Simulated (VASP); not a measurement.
# Mg3Mn (Pm-3m) in VASP: a series of runs

Runs on Mg3Mn. Level: PBE. Tasks: single point, relaxation of cell and atoms.

Program: VASP 6.6.1. These are calculated values, not measurements. Logs are shortened: lines on timing, memory, paths and dates and some standing lists are left out, and cuts for length are marked.

## 1. The cell of the first run

Symmetry: Pm-3m, No. 221, cubic system. Conventional cell: a = 4.144 Å, b = 4.144 Å, c = 4.144 Å, α = 90.00°, β = 90.00°, γ = 90.00°. Mg (site symmetry 4/mmm) has 8 Mg at 2.93 Å and 4 Mn at 2.93 Å within 3.9 Å. Mn (site symmetry m-3m) has 12 Mg at 2.93 Å within 3.9 Å.

## 2. Single point, PBE

File INCAR:

```
SYSTEM = Mg3Mn
ALGO = Fast
EDIFF = 1E-7
ENCUT = 520
GGA = PE
ISIF = 2
ISMEAR = 0
LASPH = .True.
LCHARG = .False.
LREAL = .False.
LWAVE = .False.
NBANDS = 18
NELM = 60
PREC = Accurate
SIGMA = 0.1
```

File KPOINTS:

```
k-points
0
Gamma
  10 10 10
  0 0 0
```

File POSCAR:

```
Mg3Mn
1.0
    4.1435864663      0.0000000000      0.0000000000
    0.0000000000      4.1435864663      0.0000000000
    0.0000000000      0.0000000000      4.1435864663
Mg Mn
3 1
Direct
    0.5000000000      0.5000000000      0.0000000000
    0.5000000000      0.0000000000      0.5000000000
    0.0000000000      0.5000000000      0.5000000000
    0.0000000000      0.0000000000      0.0000000000
```

Potentials or basis: VASP PAW PBE potentials, release 64 (Mg, Mn_pv).

Launch:

```
$ cat potpaw_PBE.64/Mg/POTCAR potpaw_PBE.64/Mn_pv/POTCAR > POTCAR
$ mpirun -np 1 vasp_std > vasp.out
```

OUTCAR:

```text
SYSTEM = Mg3Mn
   EDIFF = 1E-7
   ENCUT = 520
   GGA = PE
   ISIF = 2
   ISMEAR = 0
   LASPH = .True.
   LREAL = .False.
   NELM = 60
   PREC = Accurate

 ion  position               nearest neighbor table
   1  0.500  0.500  0.000-   2 2.93   3 2.93   4 2.93   2 2.93   3 2.93   2 2.93   4 2.93   2 2.93
                             3 2.93   4 2.93   3 2.93   4 2.93
   2  0.500  0.000  0.500-   1 2.93   3 2.93   4 2.93   1 2.93   4 2.93   1 2.93   3 2.93   1 2.93
                             3 2.93   4 2.93   4 2.93   3 2.93
   3  0.000  0.500  0.500-   1 2.93   2 2.93   4 2.93   1 2.93   4 2.93   2 2.93   4 2.93   4 2.93
                             1 2.93   2 2.93   1 2.93   2 2.93
   4  0.000  0.000  0.000-   1 2.93   2 2.93   3 2.93   2 2.93   3 2.93   1 2.93   3 2.93   3 2.93
                             1 2.93   2 2.93   2 2.93   1 2.93

  LATTYP: Found a simple cubic cell.
 ALAT       =     4.1435864663

  Lattice vectors:

 A1 = (   4.1435864663,   0.0000000000,   0.0000000000)
 A2 = (   0.0000000000,   4.1435864663,   0.0000000000)
 A3 = (   0.0000000000,   0.0000000000,   4.1435864663)

Analysis of symmetry for initial positions (statically):
=====================================================================
 Subroutine PRICEL returns:
 Original cell was already a primitive cell.

 Routine SETGRP: Setting up the symmetry group for a
 simple cubic supercell.

 Subroutine GETGRP returns: Found 48 space group operations
 (whereof 48 operations were pure point group operations)
 out of a pool of 48 trial point group operations.

The static configuration has the point symmetry O_h .

Analysis of symmetry for dynamics (positions and initial velocities):
=====================================================================
 Subroutine PRICEL returns:
 Original cell was already a primitive cell.

 Routine SETGRP: Setting up the symmetry group for a
 simple cubic supercell.

 Subroutine GETGRP returns: Found 48 space group operations
 (whereof 48 operations were pure point group operations)
 out of a pool of 48 trial point group operations.

The dynamic configuration has the point symmetry O_h .

 Subroutine INISYM returns: Found 48 space group operations
 (whereof 48 operations are pure point group operations),
 and found     1 'primitive' translations

----------------------------------------------------------------------------------------

                                     Primitive cell

  volume of cell :      71.1425

  direct lattice vectors                    reciprocal lattice vectors
     4.143586466  0.000000000  0.000000000     0.241336825  0.000000000  0.000000000
     0.000000000  4.143586466  0.000000000     0.000000000  0.241336825  0.000000000
     0.000000000  0.000000000  4.143586466     0.000000000  0.000000000  0.241336825

  length of vectors
     4.143586466  4.143586466  4.143586466     0.241336825  0.241336825  0.241336825

  position of ions in fractional coordinates (direct lattice)
     0.500000000  0.500000000  0.000000000
     0.500000000  0.000000000  0.500000000
     0.000000000  0.500000000  0.500000000
     0.000000000  0.000000000  0.000000000

  ion indices of the primitive-cell ions
   primitive index   ion index
                 1           1
                 2           2
                 3           3
                 4           4

----------------------------------------------------------------------------------------

 KPOINTS: k-points

Automatic generation of k-mesh.
 Grid dimensions read from file:
 generate k-points for:   10   10   10

 Generating k-lattice:

  Cartesian coordinates                     Fractional coordinates (reciprocal lattice)
     0.024133682  0.000000000  0.000000000     0.100000000  0.000000000  0.000000000
     0.000000000  0.024133682  0.000000000     0.000000000  0.100000000  0.000000000
     0.000000000  0.000000000  0.024133682     0.000000000  0.000000000  0.100000000

  Length of vectors
     0.024133682  0.024133682  0.024133682

  Shift w.r.t. Gamma in fractional coordinates (k-lattice)
     0.000000000  0.000000000  0.000000000

 Subroutine IBZKPT returns following result:
 ===========================================

 Found     56 irreducible k-points:

 Following reciprocal coordinates:
            Coordinates               Weight
  0.000000  0.000000  0.000000      1.000000
  0.100000  0.000000  0.000000      6.000000
  0.200000  0.000000  0.000000      6.000000
  0.300000  0.000000  0.000000      6.000000
  0.400000  0.000000  0.000000      6.000000
  0.500000  0.000000  0.000000      3.000000
[... 16 lines left out ...]
  0.200000  0.100000  0.100000     24.000000
  0.300000  0.100000  0.100000     24.000000
 [... further k-points ...]
   k-points           NKPTS =     56   k-points in BZ     NKDIM =     56   number of bands    NBANDS=     18
   number of dos      NEDOS =    301   number of ions     NIONS =      4
   total plane-waves  NPLWV =  32768
   dimension x,y,z NGX =    32 NGY =   32 NGZ =   32
   dimension x,y,z NGXF=    64 NGYF=   64 NGZF=   64
   ions per type =               3   1
   NGX,Y,Z   is equivalent  to a cutoff of  12.84, 12.84, 12.84 a.u.
   NGXF,Y,Z  is equivalent  to a cutoff of  25.68, 25.68, 25.68 a.u.
 SYSTEM =  Mg3Mn
   PREC   = accura    normal or accurate (medium, high low for compatibility)
   ISTART =      0    job   : 0-new  1-cont  2-samecut
   ICHARG =      2    charge: 1-file 2-atom 10-const
   ISPIN  =      1    spin polarized calculation?
   LNONCOLLINEAR =      F non collinear calculations
   LSORBIT =      F    spin-orbit coupling
   LASPH  =      T    aspherical Exc in radial PAW
   ENCUT  =  520.0 eV  38.22 Ry    6.18 a.u.   7.70  7.70  7.70*2*pi/ulx,y,z
   NELM   =     60;   NELMIN=  2; NELMDL= -5     # of ELM steps
   EDIFF  = 0.1E-06   stopping-criterion for ELM
   LREAL  =      F    real-space projection
   EDIFFG = 0.1E-05   stopping-criterion for IOM
   NSW    =      0    number of steps for IOM
   IBRION =     -1    ionic relax: 0-MD 1-quasi-New 2-CG
   NFREE  =      0    steps in history (QN), initial steepest desc. (CG)
   ISIF   =      2    stress and relaxation
   ISYM   =      2    0-nonsym 1-usesym 2-fastsym
   POTIM  = 0.5000    time-step for ionic-motion
   TEBEG  =    0.0;   TEEND  =   0.0 temperature during run
   PSTRESS=    0.0 pullay stress
   NELECT =      19.0000    total number of electrons
   NUPDOWN=      -1.0000    fix difference up-down
   EMIN   =  10.00;   EMAX   =-10.00  energy-range for DOS
   EFERMI =   0.00;   METHOD = LEGACY
   ISMEAR =     0;   SIGMA  =   0.10  broadening in eV -4-tet -1-fermi 0-gaus
   EFERMI_NEDOS =   21; number of points for ismear=-14 and -15
   IALGO  =     68    algorithm
   IMIX   =      4    mixing-type and parameters
     AMIX     =   0.40;   BMIX     =  1.00
     AMIX_MAG =   1.60;   BMIX_MAG =  1.00
  volume/ion in A,a.u.               =      17.79       120.02
  Fermi-wavevector in a.u.,A,eV,Ry     =   1.054265  1.992271 15.122520  1.111474
  Thomas-Fermi vector in A             =   2.189418
   LORBIT       =      0    0 simple, 1 ext, 2 COOP (PROOUT), +10 PAW based schemes
   GGA     = PE    functional components
   LHFCALC =     F    Hartree Fock is set to
   AEXX    =    0.0000 exact exchange contribution
   IVDW    =     0    specifies the selected vdW correction
   LEPSILON=     F    determine dielectric tensor
   LRPA    =     F    only Hartree local field effects (RPA)
 non-spin polarized calculation
 RMM-DIIS sequential band-by-band and
 Gauss-broadening in eV      SIGMA  =   0.10
  energy-cutoff  :      520.00
  volume of cell :       71.14
 maximum number of plane-waves:      1936
 NGX is ok and might be reduce to    32
   NGX = 15   NGY = 15   NGZ = 15

 number of electron      18.9999979 magnetization

 Free energy of the ion-electron system (eV)
  ---------------------------------------------------
  ext. energy  EPLUGINS =         0.00000000
  ---------------------------------------------------
  free energy    TOTEN  =       -11.68473491 eV

  energy without entropy =      -11.63854281  energy(sigma->0) =      -11.66163886

 E-fermi :   4.0748     XC(G=0):  -9.7623

 val. band max:        4.0706209623   @ k =   0.3000   0.2000   0.1000
 cond. band min:       4.0808436229   @ k =   0.4000   0.2000   0.1000
 fundamental gap:      0.0102226605
 Fermi energy:         4.0748095321

 k-point     1 :       0.0000    0.0000    0.0000
  band No.  band energies     occupation
      1     -43.3315      2.00000
      2     -43.3315      2.00000
      3     -43.3315      2.00000
      4      -3.2971      2.00000
      5       2.7767      2.00000
      6       2.7767      2.00000
[... 10 lines left out ...]
     17      13.1075      0.00000
     18      13.1426      0.00000

 k-point     2 :       0.1000    0.0000    0.0000
  band No.  band energies     occupation
      1     -43.3316      2.00000
      2     -43.3315      2.00000
      3     -43.3315      2.00000
      4      -3.2075      2.00000
      5       2.5907      2.00000
      6       2.7987      2.00000
[... 10 lines left out ...]
     17      11.6616      0.00000
     18      12.7739      0.00000

 k-point     3 :       0.2000    0.0000    0.0000
  band No.  band energies     occupation
      1     -43.3318      2.00000
      2     -43.3315      2.00000
      3     -43.3315      2.00000
      4      -2.9402      2.00000
      5       1.8499      2.00000
      6       2.8574      2.00000
[... 10 lines left out ...]
     17      10.3779      0.00000
     18      11.9515      0.00000

 k-point     4 :       0.3000    0.0000    0.0000
  band No.  band energies     occupation
      1     -43.3321      2.00000
      2     -43.3315      2.00000
      3     -43.3315      2.00000
      4      -2.4988      2.00000
      5       0.8149      2.00000
      6       2.9321      2.00000
[... 375 lines left out ...]
      4      -3.0292      2.00000
      5       2.6054      2.00000
      6       2.6054      2.00000
[... 10 lines left out ...]
     17      10.9498      0.00000
     18      10.9498      0.00000

 k-point    23 :       0.2000    0.1000    0.1000
  band No.  band energies     occupation
      1     -43.3318      2.00000
      2     -43.3316      2.00000
      3     -43.3316      2.00000
      4      -2.7633      2.00000
      5       1.9690      2.00000
      6       2.6867      2.00000
[... 10 lines left out ...]
     17       9.8803      0.00000
     18      11.1375      0.00000

 k-point    24 :       0.3000    0.1000    0.1000
  band No.  band energies     occupation
      1     -43.3321      2.00000
      2     -43.3316      2.00000
      3     -43.3316      2.00000
      4      -2.3244      2.00000
      5       0.9608      2.00000
      6       2.8007      2.00000
[... 10 lines left out ...]
     17      10.9987      0.00000
     18      11.9041      0.00000

 [... further k-points ...]

------------------------ aborting loop because EDIFF is reached ----------------------------------------

  FORCE on cell =-STRESS in cart. coord.  units (eV):
  Direction    XX          YY          ZZ          XY          YZ          ZX
  --------------------------------------------------------------------------------------
  -------------------------------------------------------------------------------------
  Total       -0.0498191     -0.0498191     -0.0498191     -0.0000000     -0.0000000     -0.0000000
  in kB       -1.1219605     -1.1219605     -1.1219605     -0.0000000     -0.0000000     -0.0000000
  external PRESSURE =      -1.1219605 kB  Pullay stress =       0.0000000 kB

 VOLUME and BASIS-vectors are now :
 -----------------------------------------------------------------------------
  energy-cutoff  :      520.00
  volume of cell :       71.14
      direct lattice vectors                 reciprocal lattice vectors
     4.143586466  0.000000000  0.000000000     0.241336825  0.000000000  0.000000000
     0.000000000  4.143586466  0.000000000     0.000000000  0.241336825  0.000000000
     0.000000000  0.000000000  4.143586466     0.000000000  0.000000000  0.241336825

 POSITION                                       TOTAL-FORCE (eV/Angst)
 -----------------------------------------------------------------------------------
      2.07179      2.07179      0.00000         0.000000      0.000000      0.000000
      2.07179      0.00000      2.07179         0.000000      0.000000      0.000000
      0.00000      2.07179      2.07179         0.000000      0.000000      0.000000
      0.00000      0.00000      0.00000         0.000000      0.000000      0.000000
 -----------------------------------------------------------------------------------
    total drift:                                0.000000      0.000000      0.000000

  FREE ENERGIE OF THE ION-ELECTRON SYSTEM (eV)
  ---------------------------------------------------
  free  energy   TOTEN  =       -11.6847349119 eV

  energy  without entropy=      -11.6385428124  energy(sigma->0) =      -11.66163886
```

Wall time 50 s (1 thread of Intel Xeon Platinum 8488C (Sapphire Rapids), shared host); peak memory 0.22 GiB.

Results:

- Free energy: -11.6847 eV
- Pressure: -0.1 GPa
- Band gap on the k mesh: zero (an odd number of electrons rules out a gap without spin polarisation)

Caveat: the run has no spin polarisation.

## 3. Relaxation of cell and atoms, PBE

This run uses another cell than the first one, of 19.84 Å³/atom.

File INCAR:

```
SYSTEM = Mg3Mn
PREC = Accurate
ENCUT = 600
EDIFF = 1E-6
ISMEAR = 0
SIGMA = 0.1
LREAL = .FALSE.
LASPH = .TRUE.
NELM = 60
ALGO = Fast
ISIF = 3
LWAVE = .FALSE.
LCHARG = .FALSE.
GGA = PE
IBRION = 2
NSW = 80
EDIFFG = -0.01
```

File KPOINTS:

```
Automatic mesh
0
G
  10 10 10
  0 0 0
```

File POSCAR:

```
Mg3Mn
1.0
    4.2975710000      0.0000000000      0.0000000000
    0.0000000000      4.2975710000      0.0000000000
    0.0000000000      0.0000000000      4.2975710000
Mg Mn
3 1
Direct
    0.5000000000      0.5000000000      0.0000000000
    0.5000000000      0.0000000000      0.5000000000
    0.0000000000      0.5000000000      0.5000000000
    0.0000000000      0.0000000000      0.0000000000
```

Potentials or basis: VASP PAW PBE potentials, release 64 (Mg, Mn_pv).

Launch:

```
$ cat potpaw_PBE.64/Mg/POTCAR potpaw_PBE.64/Mn_pv/POTCAR > POTCAR
$ mpirun -np 1 vasp_std > vasp.out
```

Wall time 7.2 min (1 thread of Intel Xeon Platinum 8488C (Sapphire Rapids), shared host); peak memory 0.27 GiB.

It converged, with:

```
Free energy                           : -11.6863 eV
Relaxed volume                        : 17.79 Å³/atom
Relaxed cell                          : a = 4.144 Å, b = 4.144 Å, c = 4.144 Å, α = 90.00°, β = 90.00°, γ = 90.00°
Space group after relaxing (to 0.1 Å) : Pm-3m (No. 221)
Energy gained by relaxing             : 39.2 meV/atom
Ionic steps                           : 10
Pressure after relaxing               : 0.0 GPa
Band gap on the k mesh                : zero (an odd number of electrons rules out a gap without spin polarisation)
```

The path:
```
step  energy change (eV)  largest force (eV/Å)  pressure (GPa)  volume (Å³)
   1              0.0000                0.0000           -5.58        79.37
   2             -0.0076                0.0000           -1.08        71.70
   3             -0.1543                0.0000            0.97        70.13
   4             -0.1566                0.0000            0.14        70.86
   5             -0.1567                0.0000            0.11        71.02
   6             -0.1564                0.0000           -0.22        71.36
   7             -0.1566                0.0000           -0.19        71.18
   8             -0.1566                0.0000           -0.15        71.18
   9             -0.1567                0.0000           -0.16        71.16
  10             -0.1567                0.0000            0.04        71.16
```

Final structure:
```yaml
crystal:
  lattice:
    - [4.14390, 0.00000, 0.00000]
    - [0.00000, 4.14390, 0.00000]
    - [0.00000, 0.00000, 4.14390]
  atoms:
    - { symbol: Mg, position: [0.50000, 0.50000, 0.00000] }
    - { symbol: Mg, position: [0.50000, 0.00000, 0.50000] }
    - { symbol: Mg, position: [0.00000, 0.50000, 0.50000] }
    - { symbol: Mn, position: [0.00000, 0.00000, 0.00000] }
```

Levels at points of the mesh, in eV from the Fermi level:
| k point | band 5 | band 6 | band 7 | band 8 | band 9 | band 10 | band 11 | band 12 | band 13 |
| --- | --- | --- | --- | --- | --- | --- | --- | --- | --- |
| (0.00, 0.00, 0.00) | -1.30 | -1.30 | -0.30 | -0.30 | -0.30 | 0.57 | 0.57 | 0.57 | 1.54 |
| (0.50, 0.00, 0.00) | -5.10 | -1.06 | -0.83 | -0.83 | -0.24 | 0.02 | 2.65 | 2.70 | 2.70 |
| (0.50, 0.50, 0.00) | -3.02 | -2.95 | -2.95 | -0.61 | -0.61 | 0.01 | 0.06 | 0.38 | 3.96 |
| (0.50, 0.50, 0.50) | -2.04 | -2.04 | -1.85 | -1.11 | -1.11 | -1.11 | -0.03 | 0.06 | 0.06 |

Caveat: the highest band is partly filled, so the run has too few bands; the run has no spin polarisation. Spin polarisation is off, so any magnetic state and its effect on volume and gap are missing.

## 4. Single point, PBE, collinear spin, ferromagnetic start

This run uses another cell than the first one, of 19.77 Å³/atom.

File INCAR:

```
SYSTEM = Mg3Mn
ALGO = Normal
EDIFF = 1E-6
ENCUT = 520
GGA = PE
ISIF = 2
ISMEAR = 0
ISPIN = 2
LASPH = .True.
LCHARG = .True.
LELF = .True.
LMAXMIX = 4
LORBIT = 11
LREAL = .False.
LVHAR = .True.
LWAVE = .False.
MAGMOM = 0 0 0 4
NBANDS = 22
NELM = 150
PREC = Accurate
SIGMA = 0.1
```

File KPOINTS:

```
k-points
0
Gamma
  10 10 10
  0 0 0
```

File POSCAR:

```
Mg3Mn
1.0
    4.2920634178      0.0000000000      0.0000000000
    0.0000000000      4.2920634178      0.0000000000
    0.0000000000      0.0000000000      4.2920634178
Mg Mn
3 1
Direct
    0.5000000000      0.5000000000      0.0000000000
    0.5000000000      0.0000000000      0.5000000000
    0.0000000000      0.5000000000      0.5000000000
    0.0000000000      0.0000000000      0.0000000000
```

Launch:

```
$ cat potpaw_PBE.64/Mg/POTCAR potpaw_PBE.64/Mn_pv/POTCAR > POTCAR
$ mpirun -np 1 vasp_std > vasp.out
```

Wall time 1.9 min (1 thread of Intel Xeon Platinum 8488C (Sapphire Rapids), shared host); peak memory 0.29 GiB.

Results (log left out):

| Quantity | Value |
| --- | --- |
| Free energy | -12.7915 eV |
| Pressure | -0.1 GPa |
| Net moment | 3.48 μB per cell |
| Site moments | Mg -0.03; Mn +3.61 μB |
| Valence electrons inside the program's atomic spheres | Mg 0.37; Mn 11.42 |

Levels at points of the mesh, in eV from the Fermi level:
Spin up:
```csv
k point,band 9,band 10,band 11,band 12,band 13,band 14
"(0.00, 0.00, 0.00)",-2.30,0.27,0.27,0.27,1.07,3.04
"(0.50, 0.00, 0.00)",-2.27,-2.12,2.14,2.14,2.39,2.88
"(0.50, 0.50, 0.00)",-2.45,-2.15,-1.95,-1.33,3.72,4.04
"(0.50, 0.50, 0.50)",-1.72,-1.31,-1.31,-1.31,-0.98,0.65
```
Spin down:
| k point | band 4 | band 5 | band 6 | band 7 | band 8 | band 9 | band 10 | band 11 | band 12 | band 13 |
| --- | --- | --- | --- | --- | --- | --- | --- | --- | --- | --- |
| (0.00, 0.00, 0.00) | -7.13 | -0.62 | -0.62 | 0.29 | 0.29 | 0.29 | 0.77 | 0.77 | 0.77 | 1.59 |
| (0.50, 0.00, 0.00) | -5.19 | -5.00 | -0.23 | -0.06 | -0.06 | 0.85 | 1.15 | 2.34 | 2.34 | 2.50 |
| (0.50, 0.50, 0.00) | -3.59 | -3.09 | -3.09 | -2.92 | 0.32 | 0.32 | 1.03 | 1.24 | 1.31 | 3.55 |
| (0.50, 0.50, 0.50) | -1.76 | -1.76 | -1.76 | -1.76 | -1.31 | -1.31 | -1.31 | -0.03 | 1.25 | 1.25 |

## 5. The runs side by side

| task | spin | cell | cutoff (eV) | gap on the mesh (eV) | pressure (GPa) |
| --- | --- | --- | --- | --- | --- |
| single point | off | a = 4.144 Å, 4 atoms | 520 | none | -0.1 |
| relaxation of cell and atoms | off | relaxed from a = 4.298 Å, 4 atoms | 600 | none | 0.0 |
| single point | collinear, ferromagnetic start | a = 4.292 Å, 4 atoms | 520 | none | -0.1 |

Alike in all rows: level PBE; potentials or basis VASP PAW PBE potentials, release 64 (Mg, Mn_pv); k mesh 10 × 10 × 10; smearing gaussian 0.1 eV.

Caveats: the highest band is partly filled, so the run has too few bands (at least some runs).

Total energies depend on the potentials used, so only differences within one code and one set of settings carry meaning.

The gap in the log of VASP goes by the Fermi energy; the results here count the filled bands.